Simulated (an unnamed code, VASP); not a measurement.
# Two plane-wave programs on Sn2GeP2

```
Sn Ge P
1.0
    -2.68216    2.68216    3.85345
     2.68216   -2.68216    3.85345
     2.68216    2.68216   -3.85345
Sn Ge P
2 1 2
Cartesian
  2.6822 0.0000 1.9267
  0.0000 2.6822 1.9267
  0.0000 0.0000 0.0000
  0.0000 0.0000 4.9811
  0.0000 0.0000 2.7258
```

Change from the starting cell: species swapped into the CeSi2Ru2 type (I4/mmm, No. 139).

Alike in both runs: functional PBE; k mesh 10 × 10 × 10; occupations gaussian, width 0.1 eV; no spin polarisation.

The unnamed code relaxed the structure, and its values are those at the end. VASP's run is a single point on that final structure, the one shown.

|  | VASP | unnamed code |
| --- | --- | --- |
| version | VASP 6.6.1 | unnamed code |
| potentials or method | VASP PAW PBE potentials, release 64 (Sn_d, Ge_d, P) | scalar-relativistic, plane waves, PAW |
| plane-wave cutoff (eV) | 520 | 420 |
| valence electrons in the cell | 52 | 52 |

```tsv
	VASP	unnamed code	unnamed code less VASP
gap on the k mesh at the Fermi level (eV)	none	none	-
pressure (GPa)	-0.1	0.0	+0.06
rms of the force components (eV/Å)	0.010	0.000	-0.0097
```

A gap of «none» marks a metal or a gap that the smearing closes.

How long it took:

|  | unnamed code | VASP |
| --- | --- | --- |
| wall time | 147 s | not given |
| run on | 1 thread | 1 core |
| processor | Arm Neoverse V2 | Intel Xeon Platinum 8375C (Ice Lake) |
| launch command | `dft run input.yaml --threads 1 --pin off --max-ram 2560MiB --backend cpu --events-out ev --progress --plain --runs-dir out` | `mpirun -np 1 vasp_std > vasp.out` |

Each run was timed once on a shared host, so it is rough. The unnamed code's time covers its whole relaxation, of 6 steps. The unnamed code was a development build. These times show the scale of the cost.
